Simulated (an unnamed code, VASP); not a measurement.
# CdTeH2: VASP beside the unnamed code

The input INCAR:

```
ALGO = Normal
DIPOL = 0.5 0.5 0.267
EDIFF = 1E-6
ENCUT = 400
GGA = PE
GGA_COMPAT = False
IDIPOL = 3
ISIF = 2
ISMEAR = 0
IVDW = 12
LASPH = True
LCHARG = False
LDIPOL = True
LREAL = False
LWAVE = False
NBANDS = 18
NELM = 120
NELMDL = -8
PREC = Accurate
SIGMA = 0.05
```

KPOINTS

```
k-points
0
Gamma
  6 6 1
```

POSCAR

```
CdTeH2
1.0
    4.6795477151      0.0000000000      0.0000000000
   -2.3397738575      4.0526071995      0.0000000000
    0.0000000000      0.0000000000     18.5299487853
Cd Te H
1 1 2
Direct
    0.3333333333      0.6666666667      0.2444663414
    0.6666666667      0.3333333333      0.2158667596
   -0.0400976438      0.0400976438      0.3032900334
    0.0400976438     -0.0400976438      0.3032900334
```

Input for the unnamed code:

```yaml
crystal:
  lattice:
    - [4.6795477151, 0.0, 0.0]
    - [-2.3397738575, 4.0526071995, 0.0]
    - [0.0, 0.0, 18.5299487853]
  atoms:
    - { symbol: Cd, position: [0.3333333333, 0.6666666667, 0.2444663414] }
    - { symbol: Te, position: [0.6666666667, 0.3333333333, 0.2158667596] }
    - { symbol: H, position: [-0.0400976438, 0.0400976438, 0.3032900334] }
    - { symbol: H, position: [0.0400976438, -0.0400976438, 0.3032900334] }
basis:
  ecutwfc: 420
kpoints:
  mp_grid: { grid: [6, 6, 1] }
hamiltonian:
  xc: pbe
  pseudopotentials: { kind: paw, paw: { folder: soft_1 } }
  dispersion: d3bj
scf:
  occupations: { method: gaussian, width: 0.05 }
output:
  forces: true
  eigenvalues: true
  write_density: true
  write_potential: true
  elf: true
  volumetric_format: npy
efield:
  axis: 3
  dipole_correction: true
  ramp_width: 0.04
```

Alike in both runs: task single point; functional PBE; dispersion D3(BJ); k mesh 6 × 6 × 1; occupations gaussian, width 0.05 eV; no spin polarisation.

```csv
,VASP,unnamed code
version,VASP 6.6.1,unnamed code
potentials or method,"VASP PAW PBE potentials, release 64 (Cd, Te, H), cutoff 400 eV","scalar-relativistic, plane waves, PAW"
valence electrons in the cell,20,38
```

```csv
,VASP,unnamed code,unnamed code less VASP
gap on the k mesh at the Fermi level (eV),1.56,1.57,+0.008
least direct gap on the mesh (eV),1.56,1.57,+0.008
rms of the force components (eV/Å),1.994,1.983,-0.0107
```

Atom by atom the forces differ by 0.011 eV/Å (rms over components). VASP's potentials hold 20 valence electrons a cell and the unnamed code's 38, so a difference there can come from the potentials and not from the codes.

Spin-orbit coupling is off throughout.

Time and hardware:

|  | VASP | unnamed code |
| --- | --- | --- |
| wall time | not given | 14 s |
| run on | 1 core | 1 thread |
| processor | AMD EPYC 9R45 (Zen 5) | Intel Xeon Platinum 8259CL (Skylake/Cascade Lake) |
| launch command | `mpirun -np 1 vasp_std > vasp.out` | `dft run input.yaml --threads 1 --pin off --max-ram 3072MiB --backend cpu --events-out ev --progress --plain --runs-dir out` |

Each run was timed once on a shared host, so it is rough. A run may also have computed things that aren't shown. The unnamed code was a development build. These times show the scale of the cost.
